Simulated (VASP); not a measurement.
Write the native input for VASP 6.6.1 that does the following.

| Quantity | Value |
| --- | --- |
| Task | single point |
| Functional | PBEsol |
| Potentials or basis | VASP PAW PBE potentials, release 64 (N) |
| Cutoff | 520 eV |
| k mesh | 5 × 5 × 5 |
| Occupations | fermi-dirac, width 0.05 eV |
| Spin | no spin polarisation |
| Dipole correction | no |
| Further INCAR settings | ALGO = Normal; EDIFF = 1e-07; NBANDS = 30 |

The structure of N lies in POSCAR:

```
N
1.0
    5.8916249918      0.0000000000      0.0000000000
    0.0000000000      5.8916249918      0.0000000000
    0.0000000000      0.0000000000      5.8916249918
N
8
Direct
    0.0458611400      0.4541388600      0.5458611400
    0.4541388600      0.5458611400      0.0458611400
    0.5458611400      0.0458611400      0.4541388600
    0.9541388600      0.9541388600      0.9541388600
    0.9360985600      0.5639014400      0.4360985600
    0.5639014400      0.4360985600      0.9360985600
    0.4360985600      0.9360985600      0.5639014400
    0.0639014400      0.0639014400      0.0639014400
```

The input as run:

INCAR

```
  ALGO = Normal
  EDIFF = 1E-7
  ENCUT = 520
  GGA = PS
  ISIF = 2
  ISMEAR = -1
  LASPH = True
  LCHARG = True
  LELF = True
  LREAL = False
  LVHAR = True
  LWAVE = False
  NBANDS = 30
  NELM = 80
  PREC = Accurate
  SIGMA = 0.05
```

KPOINTS

```
k-points
0
Gamma
  5 5 5
```

Potentials or basis: VASP PAW PBE potentials, release 64 (N).

Run with:

```bash
$ cat potpaw_PBE.64/N/POTCAR > POTCAR
$ mpirun -np 1 vasp_std > vasp.out
```

Results of the run:

The pressure is -1.6 GPa and the largest force is 1.304 eV/Å. The band gap on the k mesh is 7.29 eV (least direct gap 7.30 eV).

Caveat: the standard files for N, O and F lose accuracy on very short bonds; this functional lacks dispersion, which holds the molecules together, so the pressure and a relaxed volume are unreliable; the PAW data sets were made with another functional, which shifts forces and pressure a little; an odd mesh through Γ misses points on the zone boundary, where band edges can lie.

Wall time 49 s on 1 thread of AMD EPYC 9R45 96-Core Processor (Zen 5) (shared host), peak memory 0.29 GiB.
